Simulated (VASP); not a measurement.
Wanted: the native input for a VASP 6.6.1 run.

* Task: relaxation of cell and atoms
* Functional: PBE
* Potentials or basis: VASP PAW PBE potentials, release 64 (Er, Cl)
* Cutoff: 600 eV
* k mesh: 6 × 6 × 6
* Occupations: gaussian, width 0.1 eV
* Spin: no spin polarisation
* Dipole correction: no
* Further INCAR settings: ALGO = Normal; EDIFF = 1e-07; IBRION = 2; EDIFFG = -0.04; NSW = 90; ISIF = 3

The structure of ErCl lies in POSCAR:

```
ErCl
1.0
    0.0000000000      3.2031057800      3.2031057800
    3.2031057800      0.0000000000      3.2031057800
    3.2031057800      3.2031057800      0.0000000000
Er Cl
1 1
Direct
    0.7500000000      0.7500000000      0.7500000000
    0.0000000000      0.0000000000      0.0000000000
```

The cell was built from a structure type or drawn by symmetry, and may not be a known phase.

These files were run (other wordings do the same):

INCAR

```
ALGO = Normal
EDIFF = 1E-7
EDIFFG = -0.04
ENCUT = 600
GGA = PE
GGA_COMPAT = F
IBRION = 2
ISIF = 3
ISMEAR = 0
LASPH = T
LCHARG = F
LMAXMIX = 6
LREAL = F
LWAVE = F
NELM = 200
NELMIN = 4
NSW = 90
PREC = Accurate
SIGMA = 0.1
```

KPOINTS

```
k-points
0
Gamma
  6 6 6
```

Potentials or basis: VASP PAW PBE potentials, release 64 (Er, Cl).

Launch:

```console
$ cat potpaw_PBE.64/Er/POTCAR potpaw_PBE.64/Cl/POTCAR > POTCAR
$ mpirun -np 1 vasp_std > vasp.out
```

It gave:

| Item | Value |
| --- | --- |
| Relaxed volume | 31.09 Å³/atom |
| Relaxed cell | a = 4.447 Å, b = 4.447 Å, c = 4.447 Å, α = 60.00°, β = 60.00°, γ = 60.00° |
| Space group after relaxing (to 0.1 Å) | F-43m (No. 216) |
| Energy gained by relaxing | 5.9 meV/atom |
| Ionic steps | 4 |
| Pressure after relaxing | 0.0 GPa |
| Band gap on the k mesh | zero (an odd number of electrons rules out a gap without spin polarisation) |

Caveat: spin-orbit coupling is left out, which moves the levels of the heavy elements; an odd number of electrons without spin polarisation forces a metal; a magnetic or distorted state may lie lower; the run has no spin polarisation; semilocal functionals describe open f shells poorly, which spoils levels, moments and volumes.

Run time: 8.3 min on 1 thread of Intel Xeon 8259CL, on a shared host, peak memory 0.24 GiB.
